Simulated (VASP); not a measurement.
A run of VASP 6.6.1:

File INCAR:

```
SYSTEM = PtSe2
  PREC = Accurate
  ENCUT = 400
  EDIFF = 1E-6
  ISMEAR = 0
  SIGMA = 0.05
  LREAL = .False.
  LASPH = .True.
  NELM = 120
  ALGO = Normal
  ISIF = 2
  LWAVE = .False.
  LCHARG = .True.
  LDIPOL = .True.
  IDIPOL = 3
  DIPOL = 0.5 0.5 0.415
  GGA = PE
  IVDW = 12
  LELF = .True.
  LVHAR = .True.
  LVACPOTAV = .True.
  NBANDS = 31
  GGA_COMPAT = .False.
  NELMDL = -8
```

Contents of KPOINTS:

```
regular mesh
0
Gamma
  9 9 1
  0 0 0
```

Contents of POSCAR:

```
PtSe2
1.0
    3.7070357926      0.0000000000      0.0000000000
   -1.8535178963      3.2103871691      0.0000000000
    0.0000000000      0.0000000000     22.7981614598
Se Pt
4 2
Direct
    0.6666666667      0.3333333333      0.1973843377
    0.3333333333      0.6666666667      0.3135814589
    0.6666666667      0.3333333333      0.5157907470
    0.3333333333      0.6666666667      0.6319878682
    0.0000000000      0.0000000000      0.2554828983
    0.0000000000      0.0000000000      0.5738893076
```

Potentials or basis: VASP PAW PBE potentials, release 64 (Se, Pt).

Command:

```sh
$ cat potpaw_PBE.64/Se/POTCAR potpaw_PBE.64/Pt/POTCAR > POTCAR
$ mpirun -np 1 vasp_std > vasp.out
```

Hardware: 1 thread of Intel Xeon 8481C, with other jobs on the host.

Q: Estimate the wall time of this run.

A: Run time: 2.4 min on 1 thread of Intel Xeon 8481C, with other jobs on the host, peak memory 0.3 GiB. Counts: scf iterations 25, k points 12.
